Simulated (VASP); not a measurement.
# Si3Sn (Pm-3m) in VASP: vibrations by perturbation theory with LDA

Aim: the vibrations by perturbation theory of Si3Sn with LDA.

Program: VASP 6.6.1. These are calculated values, not measurements. Logs are shortened: lines on timing, memory, paths and dates and some standing lists are left out, and cuts for length are marked.

**1. The cell of the first run**

Symmetry: Pm-3m, No. 221, cubic system. The conventional cell has a = 4.127 Å, b = 4.127 Å, c = 4.127 Å, α = 90.00°, β = 90.00°, γ = 90.00°. Si (site symmetry 4/mmm) has 8 Si at 2.92 Å and 4 Sn at 2.92 Å within 3.8 Å. Within 3.8 Å of Sn (site symmetry m-3m) lie 12 Si at 2.92 Å.

**2. Vibrations by perturbation theory, LDA**

The input, INCAR:

```
PREC = Accurate ; ENCUT = 520
EDIFF = 1E-8 ; ISMEAR = -1
SIGMA = 0.15 ; LREAL = F
LASPH = T ; NELM = 80
ALGO = Normal ; ISIF = 2
LWAVE = F ; LCHARG = F
GGA = CA ; NBANDS = 21
IBRION = 8 ; NSW = 1
```

The input, KPOINTS:

```
Automatic mesh
0
Gamma
  10 10 10
```

The input, POSCAR:

```
Si3Sn
1.0
    4.1270619198      0.0000000000      0.0000000000
    0.0000000000      4.1270619198      0.0000000000
    0.0000000000      0.0000000000      4.1270619198
Si Sn
3 1
Direct
    0.0000000000      0.5000000000      0.5000000000
    0.5000000000      0.0000000000      0.5000000000
    0.5000000000      0.5000000000      0.0000000000
    0.0000000000      0.0000000000      0.0000000000
```

Potentials or basis: VASP PAW LDA potentials, release 64 (Si, Sn_d).

The run is started by

```
> cat potpaw_LDA.64/Si/POTCAR potpaw_LDA.64/Sn_d/POTCAR > POTCAR
> mpirun -np 1 vasp_std > vasp.out
```

OUTCAR:

```text
PREC = Accurate
   ENCUT = 520
   EDIFF = 1E-8
   ISMEAR = -1
   LREAL = F
   LASPH = T
   NELM = 80
   ISIF = 2
   GGA = CA
   IBRION = 8
   NSW = 1

 ion  position               nearest neighbor table
   1  0.000  0.500  0.500-   2 2.92   3 2.92   4 2.92   3 2.92   4 2.92   2 2.92   4 2.92   4 2.92
                             2 2.92   3 2.92   3 2.92   2 2.92
   2  0.500  0.000  0.500-   1 2.92   3 2.92   4 2.92   3 2.92   4 2.92   1 2.92   3 2.92   3 2.92
                             1 2.92   4 2.92   4 2.92   1 2.92
   3  0.500  0.500  0.000-   1 2.92   2 2.92   4 2.92   1 2.92   2 2.92   2 2.92   4 2.92   2 2.92
                             1 2.92   4 2.92   1 2.92   4 2.92
   4  0.000  0.000  0.000-   1 2.92   2 2.92   3 2.92   1 2.92   2 2.92   1 2.92   3 2.92   1 2.92
                             2 2.92   3 2.92   2 2.92   3 2.92

  LATTYP: Found a simple cubic cell.
 ALAT       =     4.1270619198

  Lattice vectors:

 A1 = (   4.1270619198,   0.0000000000,   0.0000000000)
 A2 = (   0.0000000000,   4.1270619198,   0.0000000000)
 A3 = (   0.0000000000,   0.0000000000,   4.1270619198)

Analysis of symmetry for initial positions (statically):
=====================================================================
 Subroutine PRICEL returns:
 Original cell was already a primitive cell.

 Routine SETGRP: Setting up the symmetry group for a
 simple cubic supercell.

 Subroutine GETGRP returns: Found 48 space group operations
 (whereof 48 operations were pure point group operations)
 out of a pool of 48 trial point group operations.

The static configuration has the point symmetry O_h .

Analysis of symmetry for dynamics (positions and initial velocities):
=====================================================================
 Subroutine PRICEL returns:
 Original cell was already a primitive cell.

 Routine SETGRP: Setting up the symmetry group for a
 simple cubic supercell.

 Subroutine GETGRP returns: Found 48 space group operations
 (whereof 48 operations were pure point group operations)
[... 768 lines left out ...]

  FREE ENERGIE OF THE ION-ELECTRON SYSTEM (eV)
  ---------------------------------------------------
  free  energy   TOTEN  =       -20.2189410967 eV

  energy  without entropy=      -20.0775606375  energy(sigma->0) =      -20.14825087

[... ionic steps 2 to 12 ...]

--------------------------------------- Ionic step       13  -------------------------------------------

 Free energy of the ion-electron system (eV)
  ---------------------------------------------------
  ---------------------------------------------------
  free energy    TOTEN  =        -0.22397224 eV

  energy without entropy =       -0.22397223

------------------------ aborting loop because EDIFF is reached ----------------------------------------

 INTERNAL STRAIN TENSOR  FOR ION    4  DIRECTION 1   (eV/Angst):
 -----------------------------------------------------------------------------
     0.02688  0.00000 -0.00000
     0.00000 -0.00508  0.00000
    -0.00000  0.00000 -0.00508

 INTERNAL STRAIN TENSOR FOR ION    4 for displacements in x,y,z  (eV/Angst):
          X           Y           Z          XY          YZ          ZX
  --------------------------------------------------------------------------------
  x     0.00000     0.00000     0.00000     0.00000     0.00000     0.00000
  y     0.00000     0.00000     0.00000     0.00000     0.00000     0.00000
  z     0.00000     0.00000     0.00000     0.00000     0.00000     0.00000

 SECOND DERIVATIVES (NOT SYMMETRIZED)
 ------------------------------------
               1X          1Y          1Z          2X          2Y          2Z          3X          3Y          3Z          4X          4Y          4Z
  1X     2.463098    0.000000    0.000000   -0.392684   -0.000000   -0.000000   -0.392684    0.000000   -0.000000   -1.677730   -0.000000    0.000000
  1Y     0.000000   -0.732386    0.000000    0.000000   -0.392822    0.000000    0.000000   -1.385794    0.000000    0.000000    2.511002    0.000000
  1Z     0.000000    0.000000   -0.732386    0.000000    0.000000   -1.385794    0.000000    0.000000   -0.392822    0.000000    0.000000    2.511002
  2X    -0.392822    0.000000    0.000000   -0.732386    0.000000    0.000000   -1.385794    0.000000    0.000000    2.511002    0.000000    0.000000
  2Y    -0.000000   -0.392684    0.000000    0.000000    2.463098    0.000000    0.000000   -0.392684   -0.000000   -0.000000   -1.677730    0.000000
  2Z     0.000000    0.000000   -1.385794    0.000000    0.000000   -0.732386    0.000000    0.000000   -0.392822    0.000000    0.000000    2.511002
  3X    -0.392822    0.000000    0.000000   -1.385794    0.000000    0.000000   -0.732386    0.000000    0.000000    2.511002    0.000000    0.000000
  3Y     0.000000   -1.385794    0.000000    0.000000   -0.392822    0.000000    0.000000   -0.732386    0.000000    0.000000    2.511002    0.000000
  3Z    -0.000000   -0.000000   -0.392684   -0.000000   -0.000000   -0.392684   -0.000000   -0.000000    2.463098    0.000000    0.000000   -1.677730
  4X    -1.685130    0.000000   -0.000000    2.502341   -0.000000    0.000000    2.502341    0.000000   -0.000000   -3.319553    0.000000   -0.000000
  4Y    -0.000000    2.502341    0.000000   -0.000000   -1.685130   -0.000000    0.000000    2.502341   -0.000000   -0.000000   -3.319553   -0.000000
  4Z    -0.000000   -0.000000    2.502341    0.000000    0.000000    2.502341    0.000000   -0.000000   -1.685130    0.000000   -0.000000   -3.319553

 Eigenvectors and eigenvalues of the dynamical matrix
 ----------------------------------------------------

   1 f  =    5.359116 THz    33.672319 2PiTHz  178.760866 cm-1    22.163513 meV
             X         Y         Z           dx          dy          dz
      0.000000  2.063531  2.063531     0.000665   -0.316262    0.000000
      2.063531  0.000000  2.063531    -0.489903    0.000429    0.000000
      2.063531  2.063531  0.000000    -0.489903   -0.316262    0.000000
      0.000000  0.000000  0.000000     0.475218    0.306781   -0.000000
[... 71 lines left out ...]
  12 f/i=    4.988721 THz    31.345060 2PiTHz  166.405828 cm-1    20.631684 meV
             X         Y         Z           dx          dy          dz
      0.000000  2.063531  2.063531    -0.014870    0.002342   -0.148517
      2.063531  0.000000  2.063531     0.002380   -0.014630   -0.148517
      2.063531  2.063531  0.000000     0.002380    0.002342    0.927802
      0.000000  0.000000  0.000000     0.004929    0.004849   -0.307511

--------------------------------------------------------------------------------------------------------

 ELASTIC MODULI CONTR FROM IONIC RELAXATION (kBar)
 Direction    XX          YY          ZZ          XY          YZ          ZX
 --------------------------------------------------------------------------------
 XX           0.0000      0.0000      0.0000      0.0000      0.0000      0.0000
 YY           0.0000      0.0000      0.0000      0.0000      0.0000      0.0000
 ZZ           0.0000      0.0000      0.0000      0.0000      0.0000      0.0000
 XY           0.0000      0.0000      0.0000      0.0000      0.0000      0.0000
 YZ           0.0000      0.0000      0.0000      0.0000      0.0000      0.0000
 ZX           0.0000      0.0000      0.0000      0.0000      0.0000      0.0000
 --------------------------------------------------------------------------------
```

Wall time 18 min (1 thread of AMD EPYC 7R13, shared host); peak memory 0.67 GiB.

Results:

* Highest phonon frequency at Γ: 179 cm⁻¹
* Most unstable mode: 166i cm⁻¹

Phonon frequencies in cm⁻¹ (negative: imaginary):
| q point | frequencies |
| --- | --- |
| (0.000, 0.000, 0.000) | -166 -166 -166 -80 -80 -80 0 0 0 179 179 179 |

Caveat: some modes are imaginary; spin-orbit coupling is left out, which moves the levels of the heavy elements.
